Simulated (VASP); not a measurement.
# GaSb3: single point with r2SCAN

Crystal: GaSb3.

```xyz
4
Lattice="0.0000 3.8038 3.8038 3.8038 0.0000 3.8038 3.8038 3.8038 0.0000" Properties=species:S:1:pos:R:3 pbc="T T T"
Sb    3.8038    3.8038    3.8038
Sb    5.7056    5.7056    5.7056
Sb    1.9019    1.9019    1.9019
Ga    0.0000    0.0000    0.0000
```

```json
{
 "Program": "VASP 6.6.1",
 "Task": "single point",
 "Functional": "r2SCAN",
 "Potentials or basis": "VASP PAW PBE potentials, release 64 (Sb, Ga_d)",
 "Cutoff": "550 eV",
 "k mesh": "6 × 6 × 6",
 "Occupations": "fermi-dirac, width 0.05 eV",
 "Spin": "no spin polarisation",
 "Dipole correction": "no",
 "Further INCAR settings": "ALGO = Normal; EDIFF = 1e-06; NBANDS = 22"
}
```

```json
{
 "Pressure": "-4.0 GPa",
 "Band gap on the k mesh": "zero (bands 14 and 15 overlap by 3.53 eV)"
}
```

Levels at points of the mesh, in eV from the Fermi level:
```tsv
k point	band 12	band 13	band 14	band 15	band 16	band 17
(0.00, 0.00, 0.00)	-2.59	-2.48	-2.48	-2.48	-0.74	-0.74
(0.50, 0.00, 0.00)	-2.62	-2.62	-0.63	-0.20	2.01	2.01
(0.50, 0.50, 0.00)	0.48	0.77	0.86	0.86	1.73	1.73
```

Wall time 3.1 min on 1 thread of Intel Xeon 8481C (shared host), peak memory 0.3 GiB.

Caveat: the cell stands under tension; the PAW data sets were made with another functional, which shifts forces and pressure a little; spin-orbit coupling is left out, which moves the levels of the heavy elements.
